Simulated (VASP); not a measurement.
# Si (R-3m) in VASP: a series of runs

Runs on Si. Level: r2SCAN. Tasks: single point.

Everything below comes from runs of VASP 6.6.1. Logs are shortened: lines on timing, memory, paths and dates and some standing lists are left out, and cuts for length are marked.

## Step 1: The cell of the first run

Symmetry: R-3m, No. 166, trigonal system. Conventional cell: a = 4.850 Å, b = 4.850 Å, c = 5.940 Å, α = 90.00°, β = 90.00°, γ = 120.00°. Si (site symmetry 3m) has 1 Si at 1.49 Å within 2.0 Å.

## Step 2: Single point, r2SCAN

POSCAR

```
Si
1.0
   -1.1432126065      2.2864252130      2.2864252130
    2.2864252130     -1.1432126065      2.2864252130
    2.2864252130      2.2864252130     -1.1432126065
Si
2
Direct
    0.5000000000      0.5000000000      0.5000000000
    0.7500000000      0.7500000000      0.7500000000
```

INCAR.step1

```
ALGO     = Normal         # electronic algorithm
EDIFF    = 1E-4           # SCF threshold, eV
ENCUT    = 520            # plane-wave cutoff, eV
GGA      = PE             # functional
ISMEAR   = 0              # smearing method
LASPH    = T              # aspherical terms in the spheres
LCHARG   = F              # write CHGCAR
LREAL    = F              # projectors in reciprocal space
LWAVE    = T              # write WAVECAR
NBANDS   = 11             # bands
NELM     = 80             # most SCF steps
PREC     = Accurate       # precision mode
SIGMA    = 0.05           # smearing width, eV
```

INCAR.step2

```
ALGO     = Normal         # electronic algorithm
EDIFF    = 1E-7           # SCF threshold, eV
ENCUT    = 520            # plane-wave cutoff, eV
ISIF     = 2              # what is computed and relaxed
ISMEAR   = 0              # smearing method
ISTART   = 1            
LASPH    = T              # aspherical terms in the spheres
LCHARG   = T              # write CHGCAR
LELF     = T              # ELF
LMIXTAU  = T            
LREAL    = F              # projectors in reciprocal space
LVHAR    = T            
LWAVE    = F              # write WAVECAR
METAGGA  = R2SCAN         # meta-GGA
NBANDS   = 11             # bands
NELM     = 80             # most SCF steps
PREC     = Accurate       # precision mode
SIGMA    = 0.05           # smearing width, eV
```

KPOINTS

```
k-points
0
Gamma
  10 10 10
```

Potentials or basis: VASP PAW PBE potentials, release 64 (Si).

Started as:

```
cat potpaw_PBE.64/Si/POTCAR > POTCAR
cp INCAR.step1 INCAR
mpirun -np 1 vasp_std > vasp.out
cp INCAR.step2 INCAR
mpirun -np 1 vasp_std > vasp.out
```

OUTCAR:

```text
EDIFF = 1E-7
   ENCUT = 520
   ISIF = 2
   ISMEAR = 0
   ISTART = 1
   LASPH = T
   LREAL = F
   METAGGA = R2SCAN
   NELM = 80
   PREC = Accurate

 ion  position               nearest neighbor table
   1  0.500  0.500  0.500-   2 1.49   2 2.84   2 2.84   2 2.84
   2  0.750  0.750  0.750-   1 1.49   1 2.84   1 2.84   1 2.84

 -----------------------------------------------------------------------------
|                                                                             |
|           W    W    AA    RRRRR   N    N  II  N    N   GGGG   !!!           |
|           W    W   A  A   R    R  NN   N  II  NN   N  G    G  !!!           |
|           W    W  A    A  R    R  N N  N  II  N N  N  G       !!!           |
|           W WW W  AAAAAA  RRRRR   N  N N  II  N  N N  G  GGG   !            |
|           WW  WW  A    A  R   R   N   NN  II  N   NN  G    G                |
|           W    W  A    A  R    R  N    N  II  N    N   GGGG   !!!           |
|                                                                             |
|     The distance between some ions is very small. Please check the          |
|     nearest-neighbor list in the OUTCAR file.                               |
|     I HOPE YOU KNOW WHAT YOU ARE DOING!                                     |
|                                                                             |
 -----------------------------------------------------------------------------

  LATTYP: Found a simple cubic cell.
 ALAT       =     3.4296378195

  Lattice vectors:

 A1 = (  -1.1432126065,   2.2864252130,   2.2864252130)
 A2 = (   2.2864252130,  -1.1432126065,   2.2864252130)
 A3 = (   2.2864252130,   2.2864252130,  -1.1432126065)

Analysis of symmetry for initial positions (statically):
=====================================================================
 Subroutine PRICEL returns:
 Original cell was already a primitive cell.

 Routine SETGRP: Setting up the symmetry group for a
 simple cubic supercell.

 Subroutine GETGRP returns: Found 12 space group operations
 (whereof  6 operations were pure point group operations)
 out of a pool of 48 trial point group operations.

The static configuration has the point symmetry C_3v.
 The point group associated with its full space group is D_3d.

Analysis of symmetry for dynamics (positions and initial velocities):
=====================================================================
 Subroutine PRICEL returns:
 Original cell was already a primitive cell.

 Routine SETGRP: Setting up the symmetry group for a
 simple cubic supercell.

 Subroutine GETGRP returns: Found 12 space group operations
 (whereof  6 operations were pure point group operations)
 out of a pool of 48 trial point group operations.

The dynamic configuration has the point symmetry C_3v.
 The point group associated with its full space group is D_3d.

 Subroutine INISYM returns: Found 12 space group operations
 (whereof  6 operations are pure point group operations),
 and found     1 'primitive' translations

----------------------------------------------------------------------------------------

                                     Primitive cell

  volume of cell :      40.3408

  direct lattice vectors                    reciprocal lattice vectors
    -1.143212606  2.286425213  2.286425213    -0.097191993  0.194383985  0.194383985
     2.286425213 -1.143212606  2.286425213     0.194383985 -0.097191993  0.194383985
     2.286425213  2.286425213 -1.143212606     0.194383985  0.194383985 -0.097191993

  length of vectors
     3.429637819  3.429637819  3.429637819     0.291575978  0.291575978  0.291575978

  position of ions in fractional coordinates (direct lattice)
     0.500000000  0.500000000  0.500000000
     0.750000000  0.750000000  0.750000000

  ion indices of the primitive-cell ions
   primitive index   ion index
                 1           1
                 2           2

----------------------------------------------------------------------------------------

 KPOINTS: k-points

Automatic generation of k-mesh.
 Grid dimensions read from file:
 generate k-points for:   10   10   10

 Generating k-lattice:

  Cartesian coordinates                     Fractional coordinates (reciprocal lattice)
    -0.009719199  0.019438399  0.019438399     0.100000000  0.000000000  0.000000000
     0.019438399 -0.009719199  0.019438399     0.000000000  0.100000000  0.000000000
     0.019438399  0.019438399 -0.009719199     0.000000000  0.000000000  0.100000000

  Length of vectors
     0.029157598  0.029157598  0.029157598

  Shift w.r.t. Gamma in fractional coordinates (k-lattice)
     0.000000000  0.000000000  0.000000000

 Subroutine IBZKPT returns following result:
 ===========================================

 Found    116 irreducible k-points:

 Following reciprocal coordinates:
            Coordinates               Weight
  0.000000  0.000000  0.000000      1.000000
  0.100000  0.000000  0.000000      6.000000
  0.200000  0.000000  0.000000      6.000000
  0.300000  0.000000  0.000000      6.000000
  0.400000  0.000000  0.000000      6.000000
  0.500000  0.000000  0.000000      3.000000
[... 16 lines left out ...]
  0.300000  0.300000  0.000000      6.000000
 -0.300000  0.300000  0.000000      6.000000
 [... further k-points ...]
   k-points           NKPTS =    116   k-points in BZ     NKDIM =    116   number of bands    NBANDS=     11
   number of dos      NEDOS =    301   number of ions     NIONS =      2
   total plane-waves  NPLWV =  21952
   dimension x,y,z NGX =    28 NGY =   28 NGZ =   28
   dimension x,y,z NGXF=    56 NGYF=   56 NGZF=   56
   ions per type =               2
   NGX,Y,Z   is equivalent  to a cutoff of  13.57, 13.57, 13.57 a.u.
   NGXF,Y,Z  is equivalent  to a cutoff of  27.15, 27.15, 27.15 a.u.
 SYSTEM =  unknown system
   PREC   = accura    normal or accurate (medium, high low for compatibility)
   ISTART =      1    job   : 0-new  1-cont  2-samecut
   ICHARG =      0    charge: 1-file 2-atom 10-const
   ISPIN  =      1    spin polarized calculation?
   LNONCOLLINEAR =      F non collinear calculations
   LSORBIT =      F    spin-orbit coupling
   LASPH  =      T    aspherical Exc in radial PAW
   ENCUT  =  520.0 eV  38.22 Ry    6.18 a.u.   6.38  6.38  6.38*2*pi/ulx,y,z
   NELM   =     80;   NELMIN=  2; NELMDL=  0     # of ELM steps
   EDIFF  = 0.1E-06   stopping-criterion for ELM
   LREAL  =      F    real-space projection
   EDIFFG = 0.1E-05   stopping-criterion for IOM
   NSW    =      0    number of steps for IOM
   IBRION =     -1    ionic relax: 0-MD 1-quasi-New 2-CG
   NFREE  =      0    steps in history (QN), initial steepest desc. (CG)
   ISIF   =      2    stress and relaxation
   ISYM   =      2    0-nonsym 1-usesym 2-fastsym
   POTIM  = 0.5000    time-step for ionic-motion
   TEBEG  =    0.0;   TEEND  =   0.0 temperature during run
   PSTRESS=    0.0 pullay stress
   NELECT =       8.0000    total number of electrons
   NUPDOWN=      -1.0000    fix difference up-down
   EMIN   =  10.00;   EMAX   =-10.00  energy-range for DOS
   EFERMI =   0.00;   METHOD = LEGACY
   ISMEAR =     0;   SIGMA  =   0.05  broadening in eV -4-tet -1-fermi 0-gaus
   EFERMI_NEDOS =   21; number of points for ismear=-14 and -15
   IALGO  =     38    algorithm
   IMIX   =      4    mixing-type and parameters
     AMIX     =   0.40;   BMIX     =  1.00
     AMIX_MAG =   1.60;   BMIX_MAG =  1.00
  volume/ion in A,a.u.               =      20.17       136.12
  Fermi-wavevector in a.u.,A,eV,Ry     =   0.954677  1.804078 12.400467  0.911409
  Thomas-Fermi vector in A             =   2.083446
   LORBIT       =      0    0 simple, 1 ext, 2 COOP (PROOUT), +10 PAW based schemes
   METAGGA = R2SCAN    functional components
   LHFCALC =     F    Hartree Fock is set to
   AEXX    =    0.0000 exact exchange contribution
   IVDW    =     0    specifies the selected vdW correction
   LEPSILON=     F    determine dielectric tensor
   LRPA    =     F    only Hartree local field effects (RPA)
 non-spin polarized calculation
 Gauss-broadening in eV      SIGMA  =   0.05
  energy-cutoff  :      520.00
  volume of cell :       40.34
 maximum number of plane-waves:      1108
 NGX is ok and might be reduce to    28
   NGX = 13   NGY = 13   NGZ = 13

 number of electron       7.9999999 magnetization

 Free energy of the ion-electron system (eV)
  ---------------------------------------------------
  ext. energy  EPLUGINS =         0.00000000
  ---------------------------------------------------
  free energy    TOTEN  =        -4.20746026 eV

  energy without entropy =       -4.20635921  energy(sigma->0) =       -4.20690974

 E-fermi :   5.6168     XC(G=0):  -9.7877

 val. band max:        5.5900886720   @ k =   0.5000   0.3000   0.3000
 cond. band min:       5.6268492932   @ k =   0.3000   0.1000   0.0000
 fundamental gap:      0.0367606212
 Fermi energy:         5.6167664938

 k-point     1 :       0.0000    0.0000    0.0000
  band No.  band energies     occupation
      1      -7.6599      2.00000
      2       4.5523      2.00000
      3       4.9198      2.00000
      4       4.9198      2.00000
      5       5.0757      2.00000
      6       6.7306      0.00000
      7       6.7306      0.00000
      8      17.9000      0.00000
      9      18.0093      0.00000
     10      18.0189      0.00000
     11      18.2694      0.00000

 k-point     2 :       0.1000    0.0000    0.0000
  band No.  band energies     occupation
      1      -7.5628      2.00000
      2       3.2364      2.00000
      3       4.9875      2.00000
      4       5.1062      2.00000
      5       5.1370      2.00000
      6       6.8162      0.00000
      7       8.0758      0.00000
      8      16.7269      0.00000
      9      17.0054      0.00000
     10      17.0161      0.00000
     11      17.4319      0.00000

 k-point     3 :       0.2000    0.0000    0.0000
  band No.  band energies     occupation
      1      -7.2839      2.00000
      2       1.4938      2.00000
      3       5.1763      2.00000
      4       5.2683      2.00000
      5       5.4041      2.00000
      6       7.0594      0.00000
      7      10.0695      0.00000
      8      15.2348      0.00000
      9      15.4372      0.00000
     10      15.8089      0.00000
     11      16.0807      0.00000

 k-point     4 :       0.3000    0.0000    0.0000
  band No.  band energies     occupation
      1      -6.8707      2.00000
      2      -0.0264      2.00000
      3       5.4377      2.00000
      4       5.4914      1.99961
      5       5.7740      0.00001
      6       7.4097      0.00000
      7      11.3305      0.00000
      8      14.1144      0.00000
      9      14.1745      0.00000
     10      14.7456      0.00000
     11      15.4670      0.00000
[... 239 lines left out ...]
 k-point    22 :       0.5000    0.2000   -0.0000
  band No.  band energies     occupation
      1      -5.8850      2.00000
      2      -1.1801      2.00000
      3       2.7732      2.00000
      4       6.0961      0.00000
      5       6.4533      0.00000
      6       8.2653      0.00000
      7      11.7195      0.00000
      8      12.3153      0.00000
      9      13.6853      0.00000
     10      16.2324      0.00000
     11      16.6860      0.00000

 k-point    23 :       0.3000    0.3000    0.0000
  band No.  band energies     occupation
      1      -6.0977      2.00000
      2       0.5577      2.00000
      3       0.9386      2.00000
      4       5.7431      0.00035
      5       6.5176      0.00000
      6       8.3015      0.00000
      7      12.6400      0.00000
      8      13.0524      0.00000
      9      14.5742      0.00000
     10      14.6444      0.00000
     11      16.4377      0.00000

 k-point    24 :      -0.3000    0.3000    0.0000
  band No.  band energies     occupation
      1      -6.0991      2.00000
      2       0.7050      2.00000
      3       0.7394      2.00000
      4       6.2151      0.00000
      5       6.2893      0.00000
      6       8.0785      0.00000
      7      12.8259      0.00000
      8      12.9904      0.00000
      9      14.6032      0.00000
     10      14.8279      0.00000
     11      15.6404      0.00000

 [... further k-points ...]

------------------------ aborting loop because EDIFF is reached ----------------------------------------

  FORCE on cell =-STRESS in cart. coord.  units (eV):
  Direction    XX          YY          ZZ          XY          YZ          ZX
  --------------------------------------------------------------------------------------
  -------------------------------------------------------------------------------------
  Total       20.6601676     20.6601676     20.6601676     22.6664171     22.6664171     22.6664171
  in kB      820.5397862    820.5397862    820.5397862    900.2200454    900.2200454    900.2200454
  external PRESSURE =     820.5397862 kB  Pullay stress =       0.0000000 kB

 VOLUME and BASIS-vectors are now :
 -----------------------------------------------------------------------------
  energy-cutoff  :      520.00
  volume of cell :       40.34
      direct lattice vectors                 reciprocal lattice vectors
    -1.143212606  2.286425213  2.286425213    -0.097191993  0.194383985  0.194383985
     2.286425213 -1.143212606  2.286425213     0.194383985 -0.097191993  0.194383985
     2.286425213  2.286425213 -1.143212606     0.194383985  0.194383985 -0.097191993

 POSITION                                       TOTAL-FORCE (eV/Angst)
 -----------------------------------------------------------------------------------
      1.71482      1.71482      1.71482       -25.668481    -25.668481    -25.668481
      2.57223      2.57223      2.57223        25.668481     25.668481     25.668481
 -----------------------------------------------------------------------------------
    total drift:                                0.000000     -0.000000     -0.000000

  FREE ENERGIE OF THE ION-ELECTRON SYSTEM (eV)
  ---------------------------------------------------
  free  energy   TOTEN  =        -4.2074602642 eV

  energy  without entropy=       -4.2063592080  energy(sigma->0) =       -4.20690974
```

It took 1.9 min on 1 thread of Intel Xeon Platinum 8488C (Sapphire Rapids), shared host; peak memory 0.18 GiB.

What came out:

```yaml
Free_energy: -4.2075 eV
Pressure: 82.1 GPa
Largest_force: 44.459 eV/Å
Band_gap_on_the_k_mesh: zero (band 4 reaches 6.22 eV, above the bottom of band 5 at 4.66 eV)
```

Forces in eV/Å, atoms in the order of the input:
```
Si  -25.668 -25.668 -25.668
Si   25.668  25.668  25.668
```

Levels at points of the mesh, in eV from the Fermi level:
| k point | band 2 | band 3 | band 4 | band 5 | band 6 | band 7 |
| --- | --- | --- | --- | --- | --- | --- |
| (0.00, 0.00, 0.00) | -1.06 | -0.70 | -0.70 | -0.54 | 1.11 | 1.11 |
| (0.50, 0.00, 0.00) | -7.17 | 0.16 | 0.16 | 0.68 | 2.29 | 5.42 |
| (0.50, 0.50, 0.00) | -5.86 | -5.61 | -1.43 | 1.44 | 2.27 | 7.50 |
| (0.50, 0.50, 0.50) | -4.47 | -4.47 | -4.31 | -0.95 | 1.36 | 1.36 |

Caveat: the PAW data sets were made with another functional, which shifts forces and pressure a little.

(Continued in part 2 of 2.)
